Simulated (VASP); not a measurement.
# P in VASP: single point with PBEsol+D3(BJ)

Aim: the single point of P with PBEsol+D3(BJ).

Everything below comes from runs of VASP 6.6.1. Logs are shortened: lines on timing, memory, paths and dates and some standing lists are left out, and cuts for length are marked.

### Step 1. The cell of the first run

The cell holds a slab with vacuum, 4 atoms: a = 3.181 Å, b = 4.434 Å, c = 23.566 Å, α = 90.00°, β = 90.00°, γ = 90.00°.

### Step 2. Single point, PBEsol+D3(BJ)

INCAR reads:

```
SYSTEM = P
ALGO = Normal ; DIPOL = 0.5 0.5 0.648
EDIFF = 1E-6 ; ENCUT = 400
GGA = PS ; GGA_COMPAT = .FALSE.
IDIPOL = 3 ; ISIF = 2
ISMEAR = 0 ; IVDW = 12
LASPH = .TRUE. ; LCHARG = .TRUE.
LDIPOL = .TRUE. ; LELF = .TRUE.
LREAL = .FALSE. ; LVACPOTAV = .TRUE.
LVHAR = .TRUE. ; LWAVE = .FALSE.
NBANDS = 18 ; NELM = 120
NELMDL = -8 ; PREC = Accurate
SIGMA = 0.04
```

KPOINTS reads:

```
k-points
0
G
  12 9 1
  0 0 0
```

POSCAR reads:

```
P
1.0
    3.1806760217      0.0000000000      0.0000000000
    0.0000000000      4.4336696060      0.0000000000
    0.0000000000      0.0000000000     23.5664989031
P
4
Direct
    0.5000000000      0.5780187935      0.6021932798
    0.0000000000      0.9219812065      0.6021932798
    0.0000000000      0.0816798275      0.6935125437
    0.5000000000      0.4183201725      0.6935125437
```

Potentials or basis: VASP PAW PBE potentials, release 64 (P).

Run with:

```console
$ cat potpaw_PBE.64/P/POTCAR > POTCAR
$ mpirun -np 1 vasp_std > vasp.out
```

OUTCAR:

```text
SYSTEM = P
   EDIFF = 1E-6
   ENCUT = 400
   GGA = PS
   ISIF = 2
   ISMEAR = 0
   IVDW = 12
   LASPH = .TRUE.
   LREAL = .FALSE.
   NELM = 120
   NELMDL = -8
   PREC = Accurate
 IVDW          = 12

 ion  position               nearest neighbor table
   1  0.500  0.578  0.602-   2 2.20   2 2.20   4 2.27
   2  0.000  0.922  0.602-   1 2.20   1 2.20   3 2.27
   3  0.000  0.082  0.694-   4 2.18   4 2.18   2 2.27
   4  0.500  0.418  0.694-   3 2.18   3 2.18   1 2.27

  LATTYP: Found a simple orthorhombic cell.
 ALAT       =     3.1806760217
 B/A-ratio  =     1.3939393939
 C/A-ratio  =     7.4092736080

  Lattice vectors:

 A1 = (   3.1806760217,   0.0000000000,   0.0000000000)
 A2 = (   0.0000000000,   4.4336696060,   0.0000000000)
 A3 = (   0.0000000000,   0.0000000000,  23.5664989031)

Analysis of symmetry for initial positions (statically):
=====================================================================
 Subroutine PRICEL returns:
 Original cell was already a primitive cell.

 Routine SETGRP: Setting up the symmetry group for a
 simple orthorhombic supercell.

 Subroutine GETGRP returns: Found  4 space group operations
 (whereof  2 operations were pure point group operations)
 out of a pool of  8 trial point group operations.

The static configuration has the point symmetry C_1h.
 The point group associated with its full space group is C_2v.

Analysis of symmetry for dynamics (positions and initial velocities):
=====================================================================
 Subroutine PRICEL returns:
 Original cell was already a primitive cell.

 Routine SETGRP: Setting up the symmetry group for a
 simple orthorhombic supercell.

 Subroutine GETGRP returns: Found  4 space group operations
 (whereof  2 operations were pure point group operations)
 out of a pool of  8 trial point group operations.

The dynamic configuration has the point symmetry C_1h.
 The point group associated with its full space group is C_2v.

 Subroutine INISYM returns: Found  4 space group operations
 (whereof  2 operations are pure point group operations),
 and found     1 'primitive' translations

----------------------------------------------------------------------------------------

                                     Primitive cell

  volume of cell :     332.3363

  direct lattice vectors                    reciprocal lattice vectors
     3.180676022  0.000000000  0.000000000     0.314398572  0.000000000  0.000000000
     0.000000000  4.433669606  0.000000000     0.000000000  0.225546802  0.000000000
     0.000000000  0.000000000 23.566498903     0.000000000  0.000000000  0.042433117

  length of vectors
     3.180676022  4.433669606 23.566498903     0.314398572  0.225546802  0.042433117

  position of ions in fractional coordinates (direct lattice)
     0.500000000  0.578018794  0.602193280
     0.000000000  0.921981206  0.602193280
     0.000000000  0.081679827  0.693512544
     0.500000000  0.418320173  0.693512544

  ion indices of the primitive-cell ions
   primitive index   ion index
                 1           1
                 2           2
                 3           3
                 4           4

----------------------------------------------------------------------------------------

 KPOINTS: k-points

Automatic generation of k-mesh.
 Grid dimensions read from file:
 generate k-points for:   12    9    1

 Generating k-lattice:

  Cartesian coordinates                     Fractional coordinates (reciprocal lattice)
     0.026199881  0.000000000  0.000000000     0.083333333  0.000000000  0.000000000
     0.000000000  0.025060756  0.000000000     0.000000000  0.111111111  0.000000000
     0.000000000  0.000000000  0.042433117     0.000000000  0.000000000  1.000000000

  Length of vectors
     0.026199881  0.025060756  0.042433117

  Shift w.r.t. Gamma in fractional coordinates (k-lattice)
     0.000000000  0.000000000  0.000000000

 Subroutine IBZKPT returns following result:
 ===========================================

 Found     35 irreducible k-points:

 Following reciprocal coordinates:
            Coordinates               Weight
  0.000000  0.000000  0.000000      1.000000
  0.083333  0.000000  0.000000      2.000000
  0.166667  0.000000  0.000000      2.000000
  0.250000  0.000000  0.000000      2.000000
  0.333333  0.000000  0.000000      2.000000
  0.416667  0.000000  0.000000      2.000000
[... 16 lines left out ...]
  0.083333  0.333333  0.000000      4.000000
  0.166667  0.333333  0.000000      4.000000
 [... further k-points ...]
   k-points           NKPTS =     35   k-points in BZ     NKDIM =     35   number of bands    NBANDS=     18
   number of dos      NEDOS =    301   number of ions     NIONS =      4
   total plane-waves  NPLWV = 115200
   dimension x,y,z NGX =    24 NGY =   30 NGZ =  160
   dimension x,y,z NGXF=    48 NGYF=   60 NGZF=  320
   ions per type =               4
   NGX,Y,Z   is equivalent  to a cutoff of  12.54, 11.25, 11.29 a.u.
   NGXF,Y,Z  is equivalent  to a cutoff of  25.09, 22.50, 22.57 a.u.
 SYSTEM =  P
   PREC   = accura    normal or accurate (medium, high low for compatibility)
   ISTART =      0    job   : 0-new  1-cont  2-samecut
   ICHARG =      2    charge: 1-file 2-atom 10-const
   ISPIN  =      1    spin polarized calculation?
   LNONCOLLINEAR =      F non collinear calculations
   LSORBIT =      F    spin-orbit coupling
   LASPH  =      T    aspherical Exc in radial PAW
   ENCUT  =  400.0 eV  29.40 Ry    5.42 a.u.   5.19  7.23 38.43*2*pi/ulx,y,z
   NELM   =    120;   NELMIN=  2; NELMDL= -8     # of ELM steps
   EDIFF  = 0.1E-05   stopping-criterion for ELM
   LREAL  =      F    real-space projection
   EDIFFG = 0.1E-04   stopping-criterion for IOM
   NSW    =      0    number of steps for IOM
   IBRION =     -1    ionic relax: 0-MD 1-quasi-New 2-CG
   NFREE  =      0    steps in history (QN), initial steepest desc. (CG)
   ISIF   =      2    stress and relaxation
   ISYM   =      2    0-nonsym 1-usesym 2-fastsym
   POTIM  = 0.5000    time-step for ionic-motion
   TEBEG  =    0.0;   TEEND  =   0.0 temperature during run
   PSTRESS=    0.0 pullay stress
   NELECT =      20.0000    total number of electrons
   NUPDOWN=      -1.0000    fix difference up-down
   EMIN   =  10.00;   EMAX   =-10.00  energy-range for DOS
   EFERMI =   0.00;   METHOD = LEGACY
   ISMEAR =     0;   SIGMA  =   0.04  broadening in eV -4-tet -1-fermi 0-gaus
   EFERMI_NEDOS =   21; number of points for ismear=-14 and -15
   IALGO  =     38    algorithm
   IMIX   =      4    mixing-type and parameters
     AMIX     =   0.40;   BMIX     =  1.00
     AMIX_MAG =   1.60;   BMIX_MAG =  1.00
  volume/ion in A,a.u.               =      83.08       560.68
  Fermi-wavevector in a.u.,A,eV,Ry     =   0.641543  1.212340  5.599845  0.411577
  Thomas-Fermi vector in A             =   1.707917
   LORBIT       =      0    0 simple, 1 ext, 2 COOP (PROOUT), +10 PAW based schemes
   GGA     = PS    functional components
   LHFCALC =     F    Hartree Fock is set to
   AEXX    =    0.0000 exact exchange contribution
   IVDW    =    12    specifies the selected vdW correction
   LEPSILON=     F    determine dielectric tensor
   LRPA    =     F    only Hartree local field effects (RPA)
 non-spin polarized calculation
 Gauss-broadening in eV      SIGMA  =   0.04
  energy-cutoff  :      400.00
  volume of cell :      332.34
 maximum number of plane-waves:      6084
 NGX is ok and might be reduce to    24

 dipolmoment           0.000000      0.000000     -0.000222 electrons x Angstroem

 number of electron      19.9999997 magnetization

 dipolmoment           0.000000      0.000000      0.000496 electrons x Angstroem

 Free energy of the ion-electron system (eV)
  ---------------------------------------------------
  ext. energy  EPLUGINS =         0.00000000
  ---------------------------------------------------
  free energy    TOTEN  =       -22.78020713 eV

  energy without entropy =      -22.78020713  energy(sigma->0) =      -22.78020713

 E-fermi :  -2.2162     XC(G=0):  -2.6988

 val. band max:       -2.4024415215   @ k =   0.0833   0.0000   0.0000
 cond. band min:      -1.9933655086   @ k =   0.0000   0.0000   0.0000
 fundamental gap:      0.4090760129
 Fermi energy:        -2.2161545610

 k-point     1 :       0.0000    0.0000    0.0000
  band No.  band energies     occupation
      1     -17.7349      2.00000
      2     -15.2128      2.00000
      3     -11.3205      2.00000
      4      -8.3912      2.00000
      5      -7.3618      2.00000
      6      -7.0455      2.00000
[... 10 lines left out ...]
     17       2.6808      0.00000
     18       3.0220      0.00000

 k-point     2 :       0.0833    0.0000    0.0000
  band No.  band energies     occupation
      1     -17.6441      2.00000
      2     -15.1194      2.00000
      3     -11.3383      2.00000
      4      -8.3172      2.00000
      5      -7.2793      2.00000
      6      -7.0694      2.00000
[... 10 lines left out ...]
     17       2.7864      0.00000
     18       3.0981      0.00000

 k-point     3 :       0.1667    0.0000    0.0000
  band No.  band energies     occupation
      1     -17.3727      2.00000
      2     -14.8397      2.00000
      3     -11.4566      2.00000
      4      -8.1012      2.00000
      5      -7.3411      2.00000
      6      -7.0351      2.00000
[... 10 lines left out ...]
     17       2.5998      0.00000
     18       3.3181      0.00000

 k-point     4 :       0.2500    0.0000    0.0000
  band No.  band energies     occupation
      1     -16.9243      2.00000
      2     -14.3754      2.00000
      3     -11.8557      2.00000
      4      -8.2650      2.00000
      5      -7.7666      2.00000
      6      -7.7101      2.00000
[... 10 lines left out ...]
     17       2.9339      0.00000
     18       3.4401      0.00000

 k-point     5 :       0.3333    0.0000    0.0000
  band No.  band energies     occupation
      1     -16.3054      2.00000
      2     -13.7298      2.00000
      3     -12.6314      2.00000
      4      -9.5251      2.00000
      5      -7.8641      2.00000
      6      -7.3778      2.00000
[... 10 lines left out ...]
     17       3.5415      0.00000
     18       3.5946      0.00000

 k-point     6 :       0.4167    0.0000    0.0000
  band No.  band energies     occupation
      1     -15.5284      2.00000
      2     -13.6165      2.00000
      3     -12.9081      2.00000
      4     -10.7793      2.00000
      5      -7.5993      2.00000
      6      -7.1105      2.00000
[... 307 lines left out ...]
 k-point    21 :       0.5000    0.2222    0.0000
  band No.  band energies     occupation
      1     -14.4512      2.00000
      2     -14.4512      2.00000
      3     -12.0161      2.00000
      4     -12.0161      2.00000
      5      -7.6144      2.00000
      6      -7.6144      2.00000
[... 10 lines left out ...]
     17       3.7523      0.00000
     18       3.7523      0.00000

 k-point    22 :       0.0000    0.3333    0.0000
  band No.  band energies     occupation
      1     -17.1513      2.00000
      2     -15.8071      2.00000
      3     -11.6933      2.00000
      4     -10.2105      2.00000
      5      -6.5132      2.00000
      6      -4.9884      2.00000
[... 10 lines left out ...]
     17       2.8719      0.00000
     18       3.2120      0.00000

 k-point    23 :       0.0833    0.3333    0.0000
  band No.  band energies     occupation
      1     -17.0620      2.00000
      2     -15.7187      2.00000
      3     -11.6468      2.00000
      4     -10.1504      2.00000
      5      -6.4510      2.00000
      6      -5.9273      2.00000
[... 10 lines left out ...]
     17       2.9713      0.00000
     18       3.2684      0.00000

 k-point    24 :       0.1667    0.3333    0.0000
  band No.  band energies     occupation
      1     -16.7954      2.00000
      2     -15.4565      2.00000
      3     -11.5416      2.00000
      4      -9.9987      2.00000
      5      -7.1963      2.00000
      6      -6.3961      2.00000
[... 10 lines left out ...]
     17       3.2634      0.00000
     18       3.2834      0.00000

 [... further k-points ...]

------------------------ aborting loop because EDIFF is reached ----------------------------------------

 vacuum level on the upper side and lower side of the slab       (xc-potential included)        -0.102        -0.108

 Edisp (eV)   -0.71714

 E8    (eV) :    -0.4450

  FORCE on cell =-STRESS in cart. coord.  units (eV):
  Direction    XX          YY          ZZ          XY          YZ          ZX
  --------------------------------------------------------------------------------------
  -------------------------------------------------------------------------------------
  Total       2.40781    -0.51685    -1.08227     0.00000     0.00000     0.00000
  in kB      11.60793    -2.49173    -5.21759     0.00000     0.00000     0.00000
  external pressure =        1.30 kB  Pullay stress =        0.00 kB

 VOLUME and BASIS-vectors are now :
 -----------------------------------------------------------------------------
  energy-cutoff  :      400.00
  volume of cell :      332.34
      direct lattice vectors                 reciprocal lattice vectors
     3.180676022  0.000000000  0.000000000     0.314398572  0.000000000  0.000000000
     0.000000000  4.433669606  0.000000000     0.000000000  0.225546802  0.000000000
     0.000000000  0.000000000 23.566498903     0.000000000  0.000000000  0.042433117

 POSITION                                       TOTAL-FORCE (eV/Angst)
 -----------------------------------------------------------------------------------
      1.59034      2.56274     14.19159         0.000000      0.294262      0.248996
      0.00000      4.08776     14.19159         0.000000     -0.294262      0.248996
      0.00000      0.36214     16.34366         0.000000     -0.140454     -0.248996
      1.59034      1.85469     16.34366         0.000000      0.140454     -0.248996
 -----------------------------------------------------------------------------------
    total drift:                               -0.000000      0.000000     -0.000105

  FREE ENERGIE OF THE ION-ELECTRON SYSTEM (eV)
  ---------------------------------------------------
  free  energy   TOTEN  =       -23.4973422149 eV

  energy  without entropy=      -23.4973422149  energy(sigma->0) =      -23.49734221

 vacuum level on the upper side and lower side of the slab         2.498         2.491
```

Run time: 3.1 min. Hardware: 1 thread of Intel Xeon 8481C, shared host; peak memory 0.38 GiB.

What came out:

```
Free energy                            : -23.4973 eV
Largest force                          : 0.385 eV/Å
Band gap on the k mesh                 : 0.41 eV (least direct gap 0.42 eV)
Dispersion energy per atom             : -0.179 eV
Ionisation potential of the upper face : 4.90 eV
```

Forces in eV/Å, atoms in the order of the input:
```
P    0.000  0.294  0.249
P    0.000 -0.294  0.249
P    0.000 -0.140 -0.249
P    0.000  0.140 -0.249
```

Levels at points of the mesh, in eV from the valence-band top:
| k point | band 8 | band 9 | band 10 | band 11 | band 12 | band 13 |
| --- | --- | --- | --- | --- | --- | --- |
| (0.00, 0.00, 0.00) | -2.20 | -1.31 | -0.01 | 0.41 | 2.02 | 3.33 |
| (0.50, 0.00, 0.00) | -2.75 | -2.06 | -2.06 | 1.09 | 1.09 | 1.74 |

Caveat: the PAW data sets were made with another functional, which shifts forces and pressure a little.
